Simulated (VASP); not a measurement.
Wanted: the native input for a VASP 6.6.1 run.

* Task: single point
* Functional: PBE
* Potentials or basis: VASP PAW PBE potentials, release 64 (Ta_pv, N)
* Cutoff: 520 eV
* k mesh: 18 × 18 × 6
* Occupations: gaussian, width 0.15 eV
* Spin: no spin polarisation
* Dipole correction: no
* Further INCAR settings: ALGO = Normal; EDIFF = 1e-07; NBANDS = 27

The structure of Ta3N lies in POSCAR:

```
Ta3N
1.0
    3.0217748255      0.0000000000      0.0000000000
   -1.5108874128      2.6169337634      0.0000000000
    0.0000000000      0.0000000000      7.5575881873
Ta N
3 1
Direct
    0.0000000000      0.0000000000      0.5000000000
    0.3333333333      0.6666666667      0.1974121767
    0.6666666667      0.3333333333      0.8264049453
    0.0000000000      0.0000000000      0.0000000000
```

This cell differs from its parent crystal: atom 2 (Ta) moved +0.180 Å along Cartesian [0 0 1].

One way to write it, as run:

INCAR

```
SYSTEM = Ta3N
  PREC = Accurate
  ENCUT = 520
  EDIFF = 1E-7
  ISMEAR = 0
  SIGMA = 0.15
  LREAL = .FALSE.
  LASPH = .TRUE.
  NELM = 100
  ALGO = Normal
  ISIF = 2
  LWAVE = .FALSE.
  LCHARG = .FALSE.
  GGA = PE
  NBANDS = 27
```

KPOINTS

```
Automatic mesh
0
G
  18 18 6
  0 0 0
```

Potentials or basis: VASP PAW PBE potentials, release 64 (Ta_pv, N).

The run is started by

```bash
$ cat potpaw_PBE.64/Ta_pv/POTCAR potpaw_PBE.64/N/POTCAR > POTCAR
$ mpirun -np 1 vasp_std > vasp.out
```

Results of the run:

```
Pressure               : -0.6 GPa
Largest force          : 2.769 eV/Å
Band gap on the k mesh : zero (bands 19 and 20 overlap by 0.61 eV)
```

Caveat: the cell differs from its parent crystal (atom 2 (Ta) moved +0.180 Å along Cartesian [0 0 1]); spin-orbit coupling is left out, which moves the levels of the heavy elements; forces of over 1 eV/Å act on the atoms, so gaps and moduli don't describe the material at rest.

It took 2.4 min on 1 thread of Intel(R) Xeon(R) 6975P-C (Granite Rapids), with other jobs on the host, peak memory 0.37 GiB.
